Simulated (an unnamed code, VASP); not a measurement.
**One calculation of GeAu2, two programs**

Contents of INCAR:

```
SYSTEM = GeAu2
PREC = Accurate
ENCUT = 520
EDIFF = 1E-7
ISMEAR = 0
SIGMA = 0.1
LREAL = .False.
LASPH = .True.
NELM = 80
ALGO = Normal
ISIF = 2
LWAVE = .False.
LCHARG = .False.
GGA = PE
NBANDS = 45
```

Contents of KPOINTS:

```
regular mesh
0
Gamma
  4 4 4
  0 0 0
```

Contents of POSCAR:

```
GeAu2
1.0
    0.0000000000      3.8040797025      3.8040797025
    3.8040797025      0.0000000000      3.8040797025
    3.8040797025      3.8040797025      0.0000000000
Ge Au
2 4
Direct
    0.0000000000      0.0000000000      0.0000000000
    0.2500000000      0.2500000000      0.2500000000
    0.6250000000      0.6250000000      0.6250000000
    0.1250000000      0.6250000000      0.6250000000
    0.6250000000      0.6250000000      0.1250000000
    0.6250000000      0.1250000000      0.6250000000
```

Input for the unnamed code:

```yaml
crystal:
  lattice:
    - [0.0, 3.8040797025, 3.8040797025]
    - [3.8040797025, 0.0, 3.8040797025]
    - [3.8040797025, 3.8040797025, 0.0]
  atoms:
    - { symbol: Ge, position: [0.0, 0.0, 0.0] }
    - { symbol: Ge, position: [0.25, 0.25, 0.25] }
    - { symbol: Au, position: [0.625, 0.625, 0.625] }
    - { symbol: Au, position: [0.125, 0.625, 0.625] }
    - { symbol: Au, position: [0.625, 0.625, 0.125] }
    - { symbol: Au, position: [0.625, 0.125, 0.625] }
basis:
  ecutwfc: 420
kpoints:
  mp_grid: { grid: [4, 4, 4] }
hamiltonian:
  xc: pbe
scf:
  occupations: { method: gaussian, width: 0.1 }
  lower_state_search: "off"
output:
  forces: true
  stress: true
  eigenvalues: true
```

Alike in both runs: task single point; functional PBE; k mesh 4 × 4 × 4; occupations gaussian, width 0.1 eV; no spin polarisation.

```csv
,VASP,unnamed code
version,VASP 6.6.1,unnamed code
potentials or method,"VASP PAW PBE potentials, release 64 (Ge_d, Au)","scalar-relativistic, plane waves, PAW"
plane-wave cutoff (eV),520,420
valence electrons in the cell,72,104
```

The unnamed code gave:

- gap on the k mesh at the Fermi level (eV): 0.33
- least direct gap on the mesh (eV): 0.55
- pressure (GPa): 11.8

**Question.** What did VASP give for the same quantities?

**Answer.** gap on the k mesh at the Fermi level (eV): 0.32; least direct gap on the mesh (eV): 0.54; pressure (GPa): 11.6.

The functional is the same, so the differences come from potentials, cutoffs and numerics. VASP's potentials hold 72 valence electrons a cell and the unnamed code's 104, so a difference there can come from the potentials and not from the codes.

Neither program's run includes spin-orbit coupling.

Cost of the runs:

- unnamed code: 2.8 s of wall time on 1 thread of an Intel Xeon Platinum 8375C (Ice Lake), started by `dft run input.yaml --threads 1 --pin off --max-ram 2560MiB --backend cpu --events-out ev --progress --plain --runs-dir out`.

Each time is that of a single run on a shared host, so it is rough. A run may also have computed things that aren't shown. The unnamed code was a development build. These times show the scale of the cost.
